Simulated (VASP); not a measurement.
Wanted: the native input for a VASP 6.6.1 run.

* Task: relaxation of cell and atoms
* Functional: PBE
* Potentials or basis: VASP PAW PBE potentials, release 64 (Si, W_sv)
* Cutoff: 500 eV
* k mesh: 7 × 7 × 4
* Occupations: gaussian, width 0.2 eV
* Spin: no spin polarisation
* Dipole correction: no
* Further INCAR settings: ALGO = Normal; EDIFF = 1e-07; IBRION = 2; EDIFFG = -0.08; NSW = 36; ISIF = 3

The structure of SiW2 lies in POSCAR:

```
SiW2
1.0
    3.1816739100      0.0000000000      0.0000000000
   -1.5908369600      2.7554104300      0.0000000000
    0.0000000000      0.0000000000      5.3105597600
Si W
1 2
Direct
    0.0000000000      0.0000000000      0.0000000000
    0.3333333300      0.6666666700      0.2500000000
    0.6666666700      0.3333333300      0.7500000000
```

The cell was generated, and may not be a known phase.

These files were run (other wordings do the same):

INCAR

```
ALGO = Normal
EDIFF = 1E-7
EDIFFG = -0.08
ENCUT = 500
GGA = PE
GGA_COMPAT = F
IBRION = 2
ISIF = 3
ISMEAR = 0
LASPH = T
LCHARG = F
LREAL = F
LWAVE = F
NELM = 120
NELMIN = 4
NSW = 36
PREC = Accurate
SIGMA = 0.2
```

KPOINTS

```
k-points
0
Gamma
  7 7 4
```

Potentials or basis: VASP PAW PBE potentials, release 64 (Si, W_sv).

The run is started by

```bash
$ cat potpaw_PBE.64/Si/POTCAR potpaw_PBE.64/W_sv/POTCAR > POTCAR
$ mpirun -np 1 vasp_std > vasp.out
```

Results of the run:

The relaxed volume is 15.35 Å³/atom, the relaxed cell is a = 2.856 Å, b = 2.856 Å, c = 6.519 Å, α = 90.00°, β = 90.00°, γ = 120.00° and the space group after relaxing (to 0.1 Å) is P-3m1 (No. 164). The energy gained by relaxing is 865.7 meV/atom and the ionic steps are 29. The pressure after relaxing is -0.6 GPa, the largest force after relaxing is 0.006 eV/Å and the band gap on the k mesh is zero (bands 16 and 17 overlap by 0.84 eV).

Caveat: a cell axis changed by over 15 % at a fixed basis, so the end point is rough; spin-orbit coupling is left out, which moves the levels of the heavy elements.

It took 4.2 min on 1 thread of Intel Xeon 8481C, with other jobs on the host, peak memory 0.18 GiB.
